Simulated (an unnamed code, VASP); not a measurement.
Two plane-wave programs on InP

```
In P
1.0
     0.00000    3.26018    2.93050
     3.26018    0.00000    2.93050
     3.26018    3.26018    0.00000
In P
1 1
Direct
  0.00000 0.00000 0.00000
  0.75000 0.75000 0.75000
```

Change from the starting cell: strain +0.1125 x Voigt [1, 1, 0, 0, 0, 0], atoms carried along.

Alike in both runs: task single point; functional r2SCAN; k mesh 8 × 8 × 8; occupations gaussian, width 0.05 eV; no spin polarisation.

|  | VASP | unnamed code |
| --- | --- | --- |
| version | VASP 6.6.1 | unnamed code |
| potentials or method | VASP PAW PBE potentials, release 64 (In_d, P) | scalar-relativistic, plane waves, PAW |
| plane-wave cutoff (eV) | 520 | 500 |
| valence electrons in the cell | 18 | 18 |

The unnamed code gave:

- gap on the k mesh at the Fermi level (eV): 0.23
- least direct gap on the mesh (eV): 0.37
- pressure (GPa): -8.4
- traceless stress, the component that is largest in VASP (GPa): 2.66

Question: What did VASP give for the same quantities?

Answer: gap on the k mesh at the Fermi level (eV): 0.23; least direct gap on the mesh (eV): 0.37; pressure (GPa): -8.5; traceless stress, the component that is largest in VASP (GPa): 2.67.

VASP's potentials were made for PBE, not for r2SCAN. The functional is the same, so the differences come from potentials, cutoffs and numerics.

Time and hardware:

- unnamed code: 14 s of wall time on 1 thread of an Arm Neoverse V1, started by `dft run input.yaml --threads 1 --pin off --max-ram 2560MiB --backend cpu --events-out ev --progress --plain --runs-dir out`.

Each time is that of a single run on a shared host, so it is rough. A time includes anything else that the run computed. The unnamed code was a development build. These times show the scale of the cost.
